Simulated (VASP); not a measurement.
Input of a VASP 6.6.1 run:

Contents of INCAR:

```
SYSTEM = Ca
PREC     = Accurate       ! precision mode
ENCUT    = 500            ! plane-wave cutoff, eV
EDIFF    = 1E-6           ! SCF threshold, eV
ISMEAR   = 0              ! smearing method
SIGMA    = 0.02           ! smearing width, eV
LREAL    = .False.        ! projectors in reciprocal space
LASPH    = .True.         ! aspherical terms in the spheres
NELM     = 120            ! most SCF steps
ALGO     = Normal         ! electronic algorithm
ISIF     = 2              ! what is computed and relaxed
LWAVE    = .False.        ! write WAVECAR
LCHARG   = .False.        ! write CHGCAR
NBANDS   = 11             ! bands
GGA_COMPAT= .False.
```

KPOINTS

```
regular mesh
0
Gamma
  6 6 6
  0 0 0
```

The input POSCAR:

```
Ca
1.0
    0.0000000000      2.6641617606      2.6641617606
    2.6641617606      0.0000000000      2.6641617606
    2.6641617606      2.6641617606      0.0000000000
Ca
1
Direct
    0.0000000000      0.0000000000      0.0000000000
```

Potentials or basis: VASP PAW LDA potentials, release 64 (Ca_sv).

Command:

```bash
$ cat potpaw_LDA.64/Ca_sv/POTCAR > POTCAR
$ mpirun -np 1 vasp_std > vasp.out
```

(1) What does it give for the band gap on the k mesh?

(2) Estimate the pressure.

Results:

(1) zero (bands 5 and 6 overlap by 0.01 eV).

(2) 0.0 GPa.

Cost: the LDA single point behind this took 3.4 s (wall time) on one MPI rank of Intel Xeon 8481C. The host was shared, so the time is rough.
